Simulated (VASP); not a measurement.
# Fe2O3 (R-3c) in VASP: a series of runs

The runs below take Fe2O3 through single point, with PBEsol.

Everything below comes from runs of VASP 6.6.1. Logs are shortened: lines on timing, memory, paths and dates and some standing lists are left out, and cuts for length are marked.

## Step 1: The cell of the first run

Symmetry: R-3c, No. 167, trigonal system. The conventional cell has a = 5.008 Å, b = 5.008 Å, c = 13.647 Å, α = 90.00°, β = 90.00°, γ = 120.00°. Fe (site symmetry 3) has 6 O at 1.94 to 2.09 Å within 2.6 Å. O (site symmetry 2) has 4 Fe at 1.94 to 2.09 Å and 8 O at 2.64 to 2.87 Å within 2.9 Å.

## Step 2: Single point, PBEsol

The input, INCAR:

```
SYSTEM = Fe2O3
PREC = Accurate
ENCUT = 600
EDIFF = 1E-6
ISMEAR = -1
SIGMA = 0.05
LREAL = .False.
LASPH = .True.
NELM = 120
ALGO = Normal
ISIF = 2
LWAVE = .False.
LCHARG = .False.
GGA = PS
NBANDS = 45
GGA_COMPAT = .False.
```

The input, KPOINTS:

```
regular mesh
0
Gamma
  4 4 4
  0 0 0
```

The input, POSCAR:

```
Fe2O3
1.0
    2.5039503000      1.4456563800      4.5489000000
   -2.5039503000      1.4456563800      4.5489000000
    0.0000000000     -2.8913127600      4.5489000000
Fe O
4 6
Direct
    0.8551000000      0.8551000000      0.8551000000
    0.6449000000      0.6449000000      0.6449000000
    0.1449000000      0.1449000000      0.1449000000
    0.3551000000      0.3551000000      0.3551000000
    0.0540000000      0.4460000000      0.7500000000
    0.7500000000      0.0540000000      0.4460000000
    0.4460000000      0.7500000000      0.0540000000
    0.9460000000      0.5540000000      0.2500000000
    0.2500000000      0.9460000000      0.5540000000
    0.5540000000      0.2500000000      0.9460000000
```

Potentials or basis: VASP PAW PBE potentials, release 64 (Fe, O).

Run with:

```console
> cat potpaw_PBE.64/Fe/POTCAR potpaw_PBE.64/O/POTCAR > POTCAR
> mpirun -np 1 vasp_std > vasp.out
```

OUTCAR:

```text
SYSTEM = Fe2O3
   PREC = Accurate
   ENCUT = 600
   EDIFF = 1E-6
   ISMEAR = -1
   LREAL = .False.
   LASPH = .True.
   NELM = 120
   ISIF = 2
   GGA = PS

 ion  position               nearest neighbor table
   1  0.855  0.855  0.855-  10 1.94   8 1.94   9 1.94   5 2.09   7 2.09   6 2.09   2 2.87   3 2.95
                             3 2.95   3 2.95
   2  0.645  0.645  0.645-   9 1.94   8 1.94  10 1.94   5 2.09   7 2.09   6 2.09   1 2.87   4 2.95
                             4 2.95   4 2.95
   3  0.145  0.145  0.145-   7 1.94   5 1.94   6 1.94   8 2.09   9 2.09  10 2.09   4 2.87   1 2.95
                             1 2.95   1 2.95
   4  0.355  0.355  0.355-   6 1.94   5 1.94   7 1.94   8 2.09   9 2.09  10 2.09   3 2.87   2 2.95
                             2 2.95   2 2.95
   5  0.054  0.446  0.750-   3 1.94   4 1.94   1 2.09   2 2.09
   6  0.750  0.054  0.446-   4 1.94   3 1.94   1 2.09   2 2.09
   7  0.446  0.750  0.054-   3 1.94   4 1.94   1 2.09   2 2.09
   8  0.946  0.554  0.250-   1 1.94   2 1.94   3 2.09   4 2.09
   9  0.250  0.946  0.554-   2 1.94   1 1.94   3 2.09   4 2.09
  10  0.554  0.250  0.946-   1 1.94   2 1.94   3 2.09   4 2.09

  LATTYP: Found a trigonal (rhomboedric) cell.
 ALAT       =     5.3900074846
 COS(alpha) =     0.5683788990

  Lattice vectors:

 A1 = (   2.5039503000,   1.4456563800,   4.5489000000)
 A2 = (  -2.5039503000,   1.4456563800,   4.5489000000)
 A3 = (   0.0000000000,  -2.8913127600,   4.5489000000)

Analysis of symmetry for initial positions (statically):
=====================================================================
 Subroutine PRICEL returns:
 Original cell was already a primitive cell.

 Routine SETGRP: Setting up the symmetry group for a
 trigonal (rhombohedral) supercell.

 Subroutine GETGRP returns: Found 12 space group operations
 (whereof  6 operations were pure point group operations)
 out of a pool of 12 trial point group operations.

The static configuration has the point symmetry S_6 .
 The point group associated with its full space group is D_3d.

Analysis of symmetry for dynamics (positions and initial velocities):
=====================================================================
 Subroutine PRICEL returns:
 Original cell was already a primitive cell.

 Routine SETGRP: Setting up the symmetry group for a
 trigonal (rhombohedral) supercell.

 Subroutine GETGRP returns: Found 12 space group operations
 (whereof  6 operations were pure point group operations)
[... 115 lines left out ...]
   POTIM  = 0.5000    time-step for ionic-motion
   TEBEG  =    0.0;   TEEND  =   0.0 temperature during run
   PSTRESS=    0.0 pullay stress
   NELECT =      68.0000    total number of electrons
   NUPDOWN=      -1.0000    fix difference up-down
   EMIN   =  10.00;   EMAX   =-10.00  energy-range for DOS
   EFERMI =   0.00;   METHOD = LEGACY
   ISMEAR =    -1;   SIGMA  =   0.05  broadening in eV -4-tet -1-fermi 0-gaus
   EFERMI_NEDOS =   21; number of points for ismear=-14 and -15
   IALGO  =     38    algorithm
   IMIX   =      4    mixing-type and parameters
     AMIX     =   0.40;   BMIX     =  1.00
     AMIX_MAG =   1.60;   BMIX_MAG =  1.00
  volume/ion in A,a.u.               =       9.88        66.67
  Fermi-wavevector in a.u.,A,eV,Ry     =   1.445423  2.731454 28.425944  2.089248
  Thomas-Fermi vector in A             =   2.563607
   LORBIT       =      0    0 simple, 1 ext, 2 COOP (PROOUT), +10 PAW based schemes
   GGA     = PS    functional components
   LHFCALC =     F    Hartree Fock is set to
   AEXX    =    0.0000 exact exchange contribution
   IVDW    =     0    specifies the selected vdW correction
   LEPSILON=     F    determine dielectric tensor
   LRPA    =     F    only Hartree local field effects (RPA)
 non-spin polarized calculation
  energy-cutoff  :      600.00
  volume of cell :       98.80
 maximum number of plane-waves:      3314
 NGX is ok and might be reduce to    48

 number of electron      67.9999999 magnetization

 Free energy of the ion-electron system (eV)
  ---------------------------------------------------
  ext. energy  EPLUGINS =         0.00000000
  ---------------------------------------------------
  free energy    TOTEN  =       -77.31731021 eV

  energy without entropy =      -77.17852594  energy(sigma->0) =      -77.24791807

 E-fermi :   3.8921     XC(G=0): -12.0575

 val. band max:        3.8880030058   @ k =   0.5000   0.5000   0.0000
 cond. band min:       3.8958896796   @ k =   0.2500   0.2500   0.2500
 fundamental gap:      0.0078866737
 Fermi energy:         3.8920987439

 k-point     1 :       0.0000    0.0000    0.0000
  band No.  band energies     occupation
      1     -16.0217      2.00000
      2     -14.4816      2.00000
      3     -14.3783      2.00000
      4     -14.3783      2.00000
      5     -14.3647      2.00000
      6     -14.3647      2.00000
[... 613 lines left out ...]
     44       5.8054      0.00000
     45      10.9245      0.00000

------------------------ aborting loop because EDIFF is reached ----------------------------------------

  FORCE on cell =-STRESS in cart. coord.  units (eV):
  Direction    XX          YY          ZZ          XY          YZ          ZX
  --------------------------------------------------------------------------------------
  -------------------------------------------------------------------------------------
  Total      -21.3519126    -21.3519126    -17.1423452      0.0000000      0.0000000      0.0000000
  in kB     -346.2573047   -346.2573049   -277.9920635      0.0000000      0.0000000      0.0000000
  external PRESSURE =    -323.5022244 kB  Pullay stress =       0.0000000 kB

 VOLUME and BASIS-vectors are now :
 -----------------------------------------------------------------------------
  energy-cutoff  :      600.00
  volume of cell :       98.80
      direct lattice vectors                 reciprocal lattice vectors
     2.503950300  1.445656380  4.548900000     0.199684475  0.115287885  0.073277789
    -2.503950300  1.445656380  4.548900000    -0.199684475  0.115287885  0.073277789
     0.000000000 -2.891312760  4.548900000     0.000000000 -0.230575770  0.073277789

 POSITION                                       TOTAL-FORCE (eV/Angst)
 -----------------------------------------------------------------------------------
      0.00000      0.00000     11.66929         0.000000     -0.000000     -0.613311
      0.00000      0.00000      8.80076         0.000000      0.000000      0.613311
      0.00000      0.00000      1.97741         0.000000     -0.000000      0.613311
      0.00000      0.00000      4.84594         0.000000      0.000000     -0.613311
     -0.98155     -1.44566      5.68612         0.265319     -0.000000     -0.000000
      1.74275     -0.12722      5.68612        -0.132660      0.229773      0.000000
     -0.76120      1.57287      5.68612        -0.132660     -0.229773      0.000000
      0.98155      1.44566      7.96057        -0.265319     -0.000000     -0.000000
     -1.74275      0.12722      7.96057         0.132660     -0.229773      0.000000
      0.76120     -1.57287      7.96057         0.132660      0.229773      0.000000
 -----------------------------------------------------------------------------------
    total drift:                               -0.000000      0.000000      0.000000

  FREE ENERGIE OF THE ION-ELECTRON SYSTEM (eV)
  ---------------------------------------------------
  free  energy   TOTEN  =       -77.3173102085 eV

  energy  without entropy=      -77.1785259386  energy(sigma->0) =      -77.24791807
```

Wall time 2.6 min (1 thread of Intel Xeon 8481C, shared host); peak memory 0.34 GiB.

What came out:

- Free energy: -77.3173 eV
- Pressure: -32.4 GPa
- Largest force: 0.613 eV/Å
- Band gap on the k mesh: zero (bands 34 and 35 overlap by 0.40 eV)

Forces in eV/Å, atoms in the order of the input:
```
Fe   0.000  0.000 -0.613
Fe   0.000  0.000  0.613
Fe   0.000  0.000  0.613
Fe   0.000  0.000 -0.613
O    0.265  0.000  0.000
O   -0.133  0.230  0.000
O   -0.133 -0.230  0.000
O   -0.265  0.000  0.000
O    0.133 -0.230  0.000
O    0.133  0.230  0.000
```

Caveat: the k points lie up to 0.38 Å⁻¹ apart; the PAW data sets were made with another functional, which shifts forces and pressure a little; the run has no spin polarisation; semilocal functionals often make such compounds metallic where correlation or magnetic order opens a gap, which also shifts bond lengths. Spin polarisation is off, so any magnetic state and its effect on volume and gap are missing.

## Step 3: Single point, PBEsol

The input, INCAR:

```
PREC = Accurate ; ENCUT = 600
EDIFF = 1E-6 ; ISMEAR = -1
SIGMA = 0.05 ; LREAL = False
LASPH = True ; NELM = 120
ALGO = Normal ; ISIF = 2
LWAVE = False ; LCHARG = True
GGA = PS ; LELF = True
LVHAR = True ; NBANDS = 45
GGA_COMPAT = False
```

The input, KPOINTS:

```
regular mesh
0
Gamma
  4 4 4
```

POSCAR is that of step 2.

Potentials or basis: VASP PAW PBE potentials, release 64 (Fe, O).

Run with:

```console
> cat potpaw_PBE.64/Fe/POTCAR potpaw_PBE.64/O/POTCAR > POTCAR
> mpirun -np 1 vasp_std > vasp.out
```

OUTCAR:

```text
PREC = Accurate
   ENCUT = 600
   EDIFF = 1E-6
   ISMEAR = -1
   LREAL = False
   LASPH = True
   NELM = 120
   ISIF = 2
   GGA = PS

 ion  position               nearest neighbor table
   1  0.855  0.855  0.855-  10 1.94   8 1.94   9 1.94   5 2.09   7 2.09   6 2.09   2 2.87   3 2.95
                             3 2.95   3 2.95
   2  0.645  0.645  0.645-   9 1.94   8 1.94  10 1.94   5 2.09   7 2.09   6 2.09   1 2.87   4 2.95
                             4 2.95   4 2.95
   3  0.145  0.145  0.145-   7 1.94   5 1.94   6 1.94   8 2.09   9 2.09  10 2.09   4 2.87   1 2.95
                             1 2.95   1 2.95
   4  0.355  0.355  0.355-   6 1.94   5 1.94   7 1.94   8 2.09   9 2.09  10 2.09   3 2.87   2 2.95
                             2 2.95   2 2.95
[... 838 lines left out ...]
 VOLUME and BASIS-vectors are now :
 -----------------------------------------------------------------------------
  energy-cutoff  :      600.00
  volume of cell :       98.80
      direct lattice vectors                 reciprocal lattice vectors
     2.503950300  1.445656380  4.548900000     0.199684475  0.115287885  0.073277789
    -2.503950300  1.445656380  4.548900000    -0.199684475  0.115287885  0.073277789
     0.000000000 -2.891312760  4.548900000     0.000000000 -0.230575770  0.073277789

 POSITION                                       TOTAL-FORCE (eV/Angst)
 -----------------------------------------------------------------------------------
      0.00000      0.00000     11.66929         0.000000     -0.000000     -0.613311
      0.00000      0.00000      8.80076         0.000000      0.000000      0.613311
      0.00000      0.00000      1.97741         0.000000     -0.000000      0.613311
      0.00000      0.00000      4.84594         0.000000      0.000000     -0.613311
     -0.98155     -1.44566      5.68612         0.265319     -0.000000     -0.000000
      1.74275     -0.12722      5.68612        -0.132660      0.229773      0.000000
     -0.76120      1.57287      5.68612        -0.132660     -0.229773      0.000000
      0.98155      1.44566      7.96057        -0.265319     -0.000000     -0.000000
     -1.74275      0.12722      7.96057         0.132660     -0.229773      0.000000
      0.76120     -1.57287      7.96057         0.132660      0.229773      0.000000
 -----------------------------------------------------------------------------------
    total drift:                               -0.000000      0.000000      0.000000

  FREE ENERGIE OF THE ION-ELECTRON SYSTEM (eV)
  ---------------------------------------------------
  free  energy   TOTEN  =       -77.3173102085 eV

  energy  without entropy=      -77.1785259386  energy(sigma->0) =      -77.24791807
```

OSZICAR:

```text
N       E                     dE             d eps       ncg     rms          rms(c)
DAV:   1     0.858817733333E+03    0.85882E+03   -0.34326E+04  1170   0.199E+03
DAV:   2     0.679206399301E+02   -0.79090E+03   -0.73649E+03  1220   0.484E+02
DAV:   3    -0.845681088193E+02   -0.15249E+03   -0.14220E+03  1475   0.228E+02
DAV:   4    -0.955628266827E+02   -0.10995E+02   -0.10548E+02  1391   0.610E+01
DAV:   5    -0.959958262294E+02   -0.43300E+00   -0.42999E+00  1557   0.115E+01    0.379E+01
DAV:   6    -0.101097505663E+03   -0.51017E+01   -0.16530E+02  1535   0.135E+02    0.606E+01
DAV:   7    -0.781575904419E+02    0.22940E+02   -0.84520E+01  1630   0.156E+02    0.143E+01
DAV:   8    -0.775240434642E+02    0.63355E+00   -0.16801E+01  1666   0.309E+01    0.475E+00
DAV:   9    -0.773219446666E+02    0.20210E+00   -0.10548E+00  1783   0.915E+00    0.113E+00
DAV:  10    -0.773230905839E+02   -0.11459E-02   -0.25519E-01  1301   0.685E+00    0.997E-01
DAV:  11    -0.773170443957E+02    0.60462E-02   -0.12845E-02  1431   0.206E+00    0.143E-01
DAV:  12    -0.773173453516E+02   -0.30096E-03   -0.25763E-03  1316   0.410E-01    0.959E-02
DAV:  13    -0.773173784215E+02   -0.33070E-04   -0.56400E-04  1558   0.251E-01    0.703E-02
DAV:  14    -0.773173137581E+02    0.64663E-04   -0.16038E-04  1815   0.213E-01    0.259E-02
DAV:  15    -0.773173125026E+02    0.12555E-05   -0.14542E-05  1302   0.231E-02    0.127E-02
DAV:  16    -0.773173108291E+02    0.16735E-05   -0.21890E-06   860   0.898E-03    0.625E-03
DAV:  17    -0.773173102085E+02    0.62064E-06   -0.93803E-07   645   0.901E-03
   1 F= -.77317310E+02 E0= -.77247918E+02  d E =-.138784E+00
```

It took 3.5 min on 1 thread of Intel Xeon 8481C, shared host; peak memory 0.34 GiB.

Results:

| Property | Result |
| --- | --- |
| Free energy | -77.3173 eV |
| Pressure | -32.4 GPa |
| Largest force | 0.613 eV/Å |
| Band gap on the k mesh | zero (bands 34 and 35 overlap by 0.40 eV) |

Forces in eV/Å, atoms in the order of the input:
```
Fe   0.000  0.000 -0.613
Fe   0.000  0.000  0.613
Fe   0.000  0.000  0.613
Fe   0.000  0.000 -0.613
O    0.265  0.000  0.000
O   -0.133  0.230  0.000
O   -0.133 -0.230  0.000
O   -0.265  0.000  0.000
O    0.133 -0.230  0.000
O    0.133  0.230  0.000
```

Caveat: the k points lie up to 0.38 Å⁻¹ apart; the PAW data sets were made with another functional, which shifts forces and pressure a little; the run has no spin polarisation; semilocal functionals often make such compounds metallic where correlation or magnetic order opens a gap, which also shifts bond lengths.
